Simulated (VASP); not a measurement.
# Au (P2_1/m) in VASP: single point with r2SCAN

Aim: the single point of Au with r2SCAN.

Everything below comes from runs of VASP 6.6.1. Logs are shortened: lines on timing, memory, paths and dates and some standing lists are left out, and cuts for length are marked.

## (1) The cell of the first run

It takes space group P2_1/m (No. 11, monoclinic). The conventional cell has a = 2.900 Å, b = 4.880 Å, c = 2.900 Å, α = 90.00°, β = 120.00°, γ = 90.00°. Within 3.8 Å of Au (site symmetry m) lie 12 Au at 2.90 to 3.00 Å.

## (2) Single point, r2SCAN (atom 1 (Au) moved by (-0.100, +0.000) A along [1 1 0] and z)

The input, POSCAR:

```
Au
1.0
    2.8999984104      0.0000000000      0.0000000000
   -1.4499992052      2.5114722944      0.0000000000
    0.0000000000      0.0000000000      4.8800000000
Au
2
Direct
    0.2948727925      0.6385115967      0.7500000000
    0.6666666667      0.3333333333      0.2500000000
```

The input, INCAR.step1:

```
SYSTEM = Au
ALGO     = Normal         ! electronic algorithm
EDIFF    = 1E-5           ! SCF threshold, eV
ENCUT    = 550            ! plane-wave cutoff, eV
GGA      = PE             ! functional
GGA_COMPAT= .FALSE.      
ISMEAR   = 0              ! smearing method
LASPH    = .TRUE.         ! aspherical terms in the spheres
LCHARG   = .FALSE.        ! write CHGCAR
LREAL    = .FALSE.        ! projectors in reciprocal space
LWAVE    = .TRUE.         ! write WAVECAR
NBANDS   = 18             ! bands
NELM     = 120            ! most SCF steps
PREC     = Accurate       ! precision mode
SIGMA    = 0.15           ! smearing width, eV
```

The input, INCAR.step2:

```
SYSTEM = Au
ALGO     = Normal         ! electronic algorithm
EDIFF    = 1E-6           ! SCF threshold, eV
ENCUT    = 550            ! plane-wave cutoff, eV
GGA_COMPAT= .FALSE.      
ISIF     = 2              ! what is computed and relaxed
ISMEAR   = 0              ! smearing method
ISTART   = 1            
LASPH    = .TRUE.         ! aspherical terms in the spheres
LCHARG   = .FALSE.        ! write CHGCAR
LMIXTAU  = .TRUE.       
LREAL    = .FALSE.        ! projectors in reciprocal space
LWAVE    = .FALSE.        ! write WAVECAR
METAGGA  = R2SCAN         ! meta-GGA
NBANDS   = 18             ! bands
NELM     = 120            ! most SCF steps
PREC     = Accurate       ! precision mode
SIGMA    = 0.15           ! smearing width, eV
```

The input, KPOINTS:

```
k-points
0
G
  18 18 10
  0 0 0
```

Potentials or basis: VASP PAW PBE potentials, release 64 (Au).

Run with:

```bash
cat potpaw_PBE.64/Au/POTCAR > POTCAR
cp INCAR.step1 INCAR
mpirun -np 1 vasp_std > vasp.out
cp INCAR.step2 INCAR
mpirun -np 1 vasp_std > vasp.out
```

OUTCAR:

```text
SYSTEM = Au
   EDIFF = 1E-6
   ENCUT = 550
   ISIF = 2
   ISMEAR = 0
   ISTART = 1
   LASPH = .TRUE.
   LREAL = .FALSE.
   METAGGA = R2SCAN
   NELM = 120
   PREC = Accurate

 ion  position               nearest neighbor table
   1  0.295  0.639  0.750-   2 2.91   2 2.91   2 2.98   2 2.98   2 3.00   2 3.00
   2  0.667  0.333  0.250-   1 2.91   1 2.91   1 2.98   1 2.98   1 3.00   1 3.00

  LATTYP: Found a hexagonal cell.
 ALAT       =     2.8999984104
 C/A-ratio  =     1.6827595431

  Lattice vectors:

 A1 = (   2.8999984104,   0.0000000000,   0.0000000000)
 A2 = (  -1.4499992052,   2.5114722944,   0.0000000000)
 A3 = (   0.0000000000,   0.0000000000,   4.8800000000)

Analysis of symmetry for initial positions (statically):
=====================================================================
 Subroutine PRICEL returns:
 Original cell was already a primitive cell.

 Routine SETGRP: Setting up the symmetry group for a
 hexagonal supercell.

 Subroutine GETGRP returns: Found  4 space group operations
 (whereof  1 operations were pure point group operations)
 out of a pool of 24 trial point group operations.

The static configuration has the point symmetry C_1 .
 The point group associated with its full space group is C_2h.

Analysis of symmetry for dynamics (positions and initial velocities):
=====================================================================
 Subroutine PRICEL returns:
 Original cell was already a primitive cell.

 Routine SETGRP: Setting up the symmetry group for a
 hexagonal supercell.

 Subroutine GETGRP returns: Found  4 space group operations
 (whereof  1 operations were pure point group operations)
 out of a pool of 24 trial point group operations.

The dynamic configuration has the point symmetry C_1 .
 The point group associated with its full space group is C_2h.

 Subroutine INISYM returns: Found  4 space group operations
 (whereof  1 operations are pure point group operations),
 and found     1 'primitive' translations

----------------------------------------------------------------------------------------

                                     Primitive cell

  volume of cell :      35.5423

  direct lattice vectors                    reciprocal lattice vectors
     2.899998410  0.000000000  0.000000000     0.344827775  0.199086409  0.000000000
    -1.449999205  2.511472294  0.000000000     0.000000000  0.398172818  0.000000000
     0.000000000  0.000000000  4.880000000     0.000000000  0.000000000  0.204918033

  length of vectors
[... 81 lines left out ...]
   NELM   =    120;   NELMIN=  2; NELMDL=  0     # of ELM steps
   EDIFF  = 0.1E-05   stopping-criterion for ELM
   LREAL  =      F    real-space projection
   EDIFFG = 0.1E-04   stopping-criterion for IOM
   NSW    =      0    number of steps for IOM
   IBRION =     -1    ionic relax: 0-MD 1-quasi-New 2-CG
   NFREE  =      0    steps in history (QN), initial steepest desc. (CG)
   ISIF   =      2    stress and relaxation
   ISYM   =      2    0-nonsym 1-usesym 2-fastsym
   POTIM  = 0.5000    time-step for ionic-motion
   TEBEG  =    0.0;   TEEND  =   0.0 temperature during run
   PSTRESS=    0.0 pullay stress
   NELECT =      22.0000    total number of electrons
   NUPDOWN=      -1.0000    fix difference up-down
   EMIN   =  10.00;   EMAX   =-10.00  energy-range for DOS
   EFERMI =   0.00;   METHOD = LEGACY
   ISMEAR =     0;   SIGMA  =   0.15  broadening in eV -4-tet -1-fermi 0-gaus
   EFERMI_NEDOS =   21; number of points for ismear=-14 and -15
   IALGO  =     38    algorithm
   IMIX   =      4    mixing-type and parameters
     AMIX     =   0.40;   BMIX     =  1.00
     AMIX_MAG =   1.60;   BMIX_MAG =  1.00
  volume/ion in A,a.u.               =      17.77       119.93
  Fermi-wavevector in a.u.,A,eV,Ry     =   1.395191  2.636529 26.484537  1.946559
  Thomas-Fermi vector in A             =   2.518667
   LORBIT       =      0    0 simple, 1 ext, 2 COOP (PROOUT), +10 PAW based schemes
   METAGGA = R2SCAN    functional components
   LHFCALC =     F    Hartree Fock is set to
   AEXX    =    0.0000 exact exchange contribution
   IVDW    =     0    specifies the selected vdW correction
   LEPSILON=     F    determine dielectric tensor
   LRPA    =     F    only Hartree local field effects (RPA)
 non-spin polarized calculation
 Gauss-broadening in eV      SIGMA  =   0.15
  energy-cutoff  :      550.00
  volume of cell :       35.54
 maximum number of plane-waves:      1065
 NGX is ok and might be reduce to    24

 number of electron      21.9999999 magnetization

 Free energy of the ion-electron system (eV)
  ---------------------------------------------------
  ext. energy  EPLUGINS =         0.00000000
  ---------------------------------------------------
  free energy    TOTEN  =      -101.17266843 eV

  energy without entropy =     -101.16432300  energy(sigma->0) =     -101.16849571

 E-fermi :   8.6304     XC(G=0): -13.3269

 val. band max:        8.6122299901   @ k =   0.0000   0.3889   0.4000
 cond. band min:       8.6316589346   @ k =  -0.3889   0.3889   0.4000
 fundamental gap:      0.0194289445
 Fermi energy:         8.6304344191

 k-point     1 :       0.0000    0.0000    0.0000
  band No.  band energies     occupation
      1      -0.9916      2.00000
      2       1.3443      2.00000
      3       3.7072      2.00000
      4       3.9971      2.00000
      5       4.0515      2.00000
      6       4.2774      2.00000
[... 481 lines left out ...]
      5       4.3840      2.00000
      6       4.3888      2.00000
[... 10 lines left out ...]
     17      21.3145      0.00000
     18      24.3440      0.00000

 [... further k-points ...]

------------------------ aborting loop because EDIFF is reached ----------------------------------------

  FORCE on cell =-STRESS in cart. coord.  units (eV):
  Direction    XX          YY          ZZ          XY          YZ          ZX
  --------------------------------------------------------------------------------------
  -------------------------------------------------------------------------------------
  Total       -0.2453062     -0.3061326     -0.2153900      0.0350867      0.0000000      0.0000000
  in kB      -11.0579127    -13.7998424     -9.7093505      1.5816401      0.0000000      0.0000000
  external PRESSURE =     -11.5223686 kB  Pullay stress =       0.0000000 kB

 VOLUME and BASIS-vectors are now :
 -----------------------------------------------------------------------------
  energy-cutoff  :      550.00
  volume of cell :       35.54
      direct lattice vectors                 reciprocal lattice vectors
     2.899998410  0.000000000  0.000000000     0.344827775  0.199086409  0.000000000
    -1.449999205  2.511472294  0.000000000     0.000000000  0.398172818  0.000000000
     0.000000000  0.000000000  4.880000000     0.000000000  0.000000000  0.204918033

 POSITION                                       TOTAL-FORCE (eV/Angst)
 -----------------------------------------------------------------------------------
     -0.07071      1.60360      3.66000         0.040158      0.027243      0.000000
      1.45000      0.83716      1.22000        -0.040158     -0.027243      0.000000
 -----------------------------------------------------------------------------------
    total drift:                                0.000001     -0.000001     -0.000000

  FREE ENERGIE OF THE ION-ELECTRON SYSTEM (eV)
  ---------------------------------------------------
  free  energy   TOTEN  =      -101.1726684252 eV

  energy  without entropy=     -101.1643230020  energy(sigma->0) =     -101.16849571
```

Wall time 50 min (1 thread of Oxide Virtual Turin-like, shared host); peak memory 0.6 GiB.

Results:

```
Free energy            : -101.1727 eV
Pressure               : -1.2 GPa
Largest force          : 0.049 eV/Å
Band gap on the k mesh : zero (bands 11 and 12 overlap by 7.00 eV)
```

Forces on the atoms (eV/Å):
```
Au   0.040  0.027  0.000
Au  -0.040 -0.027  0.000
```

Stress tensor (GPa, compression positive):
```
-1.11  0.16  0.00
 0.16 -1.38  0.00
 0.00  0.00 -0.97
```

Caveat: the cell differs from its parent crystal (atom 1 (Au) moved by (-0.100, +0.000) A along [1 1 0] and z); the PAW data sets were made with another functional, which shifts forces and pressure a little; spin-orbit coupling is left out, which moves the levels of the heavy elements.
